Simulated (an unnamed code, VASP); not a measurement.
## Pt in VASP and in the unnamed code

```
Pt
1.0
     2.70829    0.00000    0.00000
    -1.35415    2.34545    0.00000
     0.00000    0.00000    9.35302
Pt
4
Direct
  0.63787 0.33333 0.37500
  0.63787 0.33333 0.87500
  0.36213 0.66667 0.12500
  0.36213 0.66667 0.62500
```

Change from the starting cell: mode 1 frozen in at -0.078 Å and mode 2 at +0.000 Å (largest displacements).

Alike in both runs: task single point; functional LDA; k mesh 18 × 18 × 6; occupations gaussian, width 0.15 eV; no spin polarisation.

```csv
,VASP,unnamed code
version,VASP 6.6.1,unnamed code
potentials or method,"VASP PAW LDA potentials, release 64 (Pt)","scalar-relativistic, plane waves, PAW"
plane-wave cutoff (eV),520,420
valence electrons in the cell,40,72
```

```tsv
	VASP	unnamed code	unnamed code less VASP
gap on the k mesh at the Fermi level (eV)	none	none	-
pressure (GPa)	1.1	0.3	-0.80
traceless stress, the component that is largest in VASP (GPa)	-0.57	-0.51	+0.057
rms of the force components (eV/Å)	0.049	0.050	+0.0004
```

The unnamed code warns that its potentials were made for another functional, while VASP's fit it. LDA's correlation is that of Perdew and Zunger in VASP and of Perdew and Wang (1992) in the unnamed code. Atom by atom the forces differ by 0.003 eV/Å (rms over components). A gap of «none» marks a metal or a gap that the smearing closes. VASP's potentials hold 40 valence electrons a cell and the unnamed code's 72, so a difference there can come from the potentials and not from the codes.

Neither program's run includes spin-orbit coupling.

Time and hardware:

- unnamed code: 26 s of wall time on 4 threads of an Arm Neoverse V1, started by `dft run input.yaml --threads 4 --pin off --max-ram 8192MiB --backend cpu --events-out ev --progress --plain --runs-dir out`.

Each time is that of a single run on a host shared with other jobs, which can slow it. A run may also have computed things that aren't shown. The unnamed code was a development build.
